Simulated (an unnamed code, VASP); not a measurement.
# Two plane-wave programs on SbSCl

```
Sb S Cl
1.0
     3.80349    0.00000    0.00000
    -1.90175    3.29392    0.00000
     0.00000    0.00000   30.03914
Sb S Cl
1 1 1
Direct
  0.33333 0.66667 0.30385
  0.66667 0.33333 0.35449
  0.66667 0.33333 0.24048
```

Alike in both runs: task single point; functional HSE06; k mesh 6 × 6 × 1; no spin polarisation.

```csv
,VASP,unnamed code
version,VASP 6.6.1,unnamed code
potentials or method,"VASP PAW PBE potentials, release 64 (Sb, S, Cl)","plane waves, PAW"
plane-wave cutoff (eV),400,420
occupations,"gaussian, width 0.01 eV",fixed
valence electrons in the cell,18,28
```

The unnamed code gave:

```
gap on the k mesh at the Fermi level (eV) : 2.32
rms of the force components (eV/Å)        : 0.083
```

Task: Which values does VASP return?

Result: gap on the k mesh at the Fermi level (eV): 2.33; rms of the force components (eV/Å): 0.117.

Atom by atom the forces differ by 0.034 eV/Å (rms over components). VASP's potentials hold 18 valence electrons a cell and the unnamed code's 28, so a difference there can come from the potentials and not from the codes. The unnamed code's warnings: stress exchange threshold loose, stress scf threshold loose.

Spin-orbit coupling is off throughout.

Run times:

|  | VASP | unnamed code |
| --- | --- | --- |
| wall time | not given | 6.2 min |
| run on | 1 core | 4 threads |
| processor | Intel Xeon 8259CL | Intel Xeon at 2.5 GHz (Skylake/Cascade Lake) |
| launch command | `mpirun -np 1 vasp_std > vasp.out` | `dft run input.yaml --threads 4 --pin off --max-ram 5529MiB --backend cpu --events-out ev --progress --plain --runs-dir out` |

Each time is that of a single run on a host shared with other jobs, which can slow it. A time includes anything else that the run computed. The unnamed code was a development build.
